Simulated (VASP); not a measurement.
Here is a VASP 6.6.1 calculation.

Contents of INCAR:

```
SYSTEM = MgSe
PREC = Accurate ; ENCUT = 520
EDIFF = 1E-8 ; ISMEAR = -1
SIGMA = 0.01 ; LREAL = .FALSE.
LASPH = .TRUE. ; NELM = 120
ALGO = Normal ; ISIF = 2
LWAVE = .FALSE. ; LCHARG = .FALSE.
GGA = PS ; LEFG = .TRUE.
NBANDS = 16 ; GGA_COMPAT = .FALSE.
```

File KPOINTS:

```
Automatic mesh
0
G
  7 7 4
  0 0 0
```

The input POSCAR:

```
MgSe
1.0
    4.3481112297      0.0000000000      0.0000000000
   -2.1740556149      3.7655747834      0.0000000000
    0.0000000000      0.0000000000      6.8167178300
Mg Se
2 2
Direct
    0.6666666667      0.3333333333      0.4983122400
    0.3333333333      0.6666666667      0.9983122400
    0.6666666667      0.3333333333      0.8766877600
    0.3333333333      0.6666666667      0.3766877600
```

Potentials or basis: VASP PAW PBE potentials, release 64 (Mg, Se).

Launch:

```console
$ cat potpaw_PBE.64/Mg/POTCAR potpaw_PBE.64/Se/POTCAR > POTCAR
$ mpirun -np 1 vasp_std > vasp.out
```

Predict the pressure.

-2.7 GPa.

Estimate the band gap on the k mesh.

2.23 eV, direct.

Estimate the largest force.

0.171 eV/Å.

Stress tensor (GPa, compression positive):
```
-3.35  0.00  0.00
 0.00 -3.35  0.00
 0.00  0.00 -1.32
```

Caveat: the cell differs from its parent crystal (equal xx and yy strain of +3 %); without QUAD_EFG the Cq values of the log hold for a quadrupole moment of 1 mb, not for the nuclei; the PAW data sets were made with another functional, which shifts forces and pressure a little.

Timing: the VASP run behind this (4 atoms in its input) took 48 s (wall time) on one MPI rank of Intel Xeon 6975P-C. The host was shared, so the time is rough.
